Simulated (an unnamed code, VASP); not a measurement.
## Ga5H9 in VASP and in the unnamed code

```
Ga H
1.0
     0.00000    0.00000    6.35081
     4.22600   -4.22600    3.17541
     4.22600    4.22600   -3.17541
Ga H
5 9
Direct
  0.20200 0.00000 0.00000
  0.00000 0.17500 0.17500
  0.17500 0.82500 0.17500
  0.00000 0.82500 0.82500
  0.82500 0.17500 0.82500
  0.09200 0.32800 0.32800
  0.42000 0.67200 0.32800
  0.09200 0.67200 0.67200
  0.76400 0.32800 0.67200
  0.42700 0.00000 0.00000
  0.97100 0.00000 0.27200
  0.97100 0.72800 0.00000
  0.69900 0.00000 0.72800
  0.69900 0.27200 0.00000
```

Alike in both runs: task relaxation of the atoms; functional r2SCAN; k mesh 5 × 5 × 5; occupations gaussian, width 0.0227 eV; no spin polarisation.

|  | VASP | unnamed code |
| --- | --- | --- |
| version | VASP 6.6.1 | unnamed code |
| potentials or method | VASP PAW PBE potentials, release 64 (Ga_d, H) | PAW plane waves |
| plane-wave cutoff (eV) | 520 | 500 |
| valence electrons in the cell | 74 | 74 |

```csv
,VASP,unnamed code,unnamed code less VASP
"gap on the k mesh at the Fermi level, each at its own relaxed structure (eV)",2.76,2.82,+0.052
```

VASP's potentials were made for PBE, not for r2SCAN. The unnamed code's warnings: stress scf threshold loose.
